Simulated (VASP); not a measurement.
ThTe, 4 atoms in the cell. It takes space group P6_3mc (No. 186, hexagonal). The conventional cell has a = 3.776 Å, b = 3.776 Å, c = 10.371 Å, α = 90.00°, β = 90.00°, γ = 120.00°. Within 4.0 Å of Th (site symmetry 3m) lie 4 Te at 3.02 to 3.07 Å and 6 Th at 3.78 Å. Te (site symmetry 3m) has 4 Th at 3.02 to 3.07 Å and 6 Te at 3.78 Å within 4.0 Å. 

| Property | Result |
| --- | --- |
| Program | VASP 6.6.1 |
| Task | relaxation of shape and atoms at fixed volume |
| Functional | LDA |
| Potentials or basis | VASP PAW LDA potentials, release 64 (Th, Te) |
| Cutoff | 600 eV |
| k mesh | 10 × 10 × 4 |
| Occupations | gaussian, width 0.05 eV |
| Spin | no spin polarisation |
| Dipole correction | no |
| Further INCAR settings | ALGO = Normal; EDIFF = 1e-06; IBRION = 2; EDIFFG = -0.01; NSW = 60; ISIF = 4 |

Potentials or basis: VASP PAW LDA potentials, release 64 (Th, Te).

Run with:

```sh
$ cat potpaw_LDA.64/Th/POTCAR potpaw_LDA.64/Te/POTCAR > POTCAR
$ mpirun -np 1 vasp_std > vasp.out
```

Hardware: 1 thread of AMD EPYC 9R45 96-Core Processor (Zen 5), with other jobs on the host.

**Question.** Estimate the wall time of this run.

**Answer.** Wall time 3.7 min on 1 thread of AMD EPYC 9R45 96-Core Processor (Zen 5) (shared host), peak memory 0.31 GiB. Counts: scf iterations 37, k points 42, ion steps 5.
